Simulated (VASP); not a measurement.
A run of VASP 6.6.1 is set up as follows.

Contents of INCAR:

```
SYSTEM = AlGa2N2
PREC = Accurate
ENCUT = 520
EDIFF = 1E-7
ISMEAR = 0
SIGMA = 0.1
LREAL = .False.
LASPH = .True.
NELM = 80
ALGO = Normal
ISIF = 2
LWAVE = .False.
LCHARG = .False.
GGA = PE
NBANDS = 28
```

Contents of KPOINTS:

```
Automatic mesh
0
Gamma
  12 12 12
  0 0 0
```

Contents of POSCAR:

```
AlGa2N2
1.0
   -2.0703456110      2.0703456110      4.6446289561
    2.0703456110     -2.0703456110      4.6446289561
    2.0703456110      2.0703456110     -4.6446289561
Al Ga N
1 2 2
Direct
    0.0000000000      0.0000000000      0.0000000000
    0.7500000000      0.2500000000      0.5000000000
    0.2500000000      0.7500000000      0.5000000000
    0.1979533002      0.1979533002      0.0000000000
    0.8020466998      0.8020466998      0.0000000000
```

Potentials or basis: VASP PAW PBE potentials, release 64 (Al, Ga_d, N).

Command:

```sh
$ cat potpaw_PBE.64/Al/POTCAR potpaw_PBE.64/Ga_d/POTCAR potpaw_PBE.64/N/POTCAR > POTCAR
$ mpirun -np 1 vasp_std > vasp.out
```

Task: Predict the largest force.

Result: 0.026 eV/Å.

Task: What does it give for the pressure?

Result: 0.2 GPa.

Task: Estimate the band gap on the k mesh.

Result: Zero (an odd number of electrons rules out a gap without spin polarisation).

Stress tensor (GPa, compression positive):
```
0.36 0.00 0.00
0.00 0.36 0.00
0.00 0.00 0.00
```

The PBE single point behind this (5 atoms in its input) needed 5.1 min of wall time on one MPI rank of Intel Xeon 6975P-C (Granite Rapids). The host was shared with other jobs.
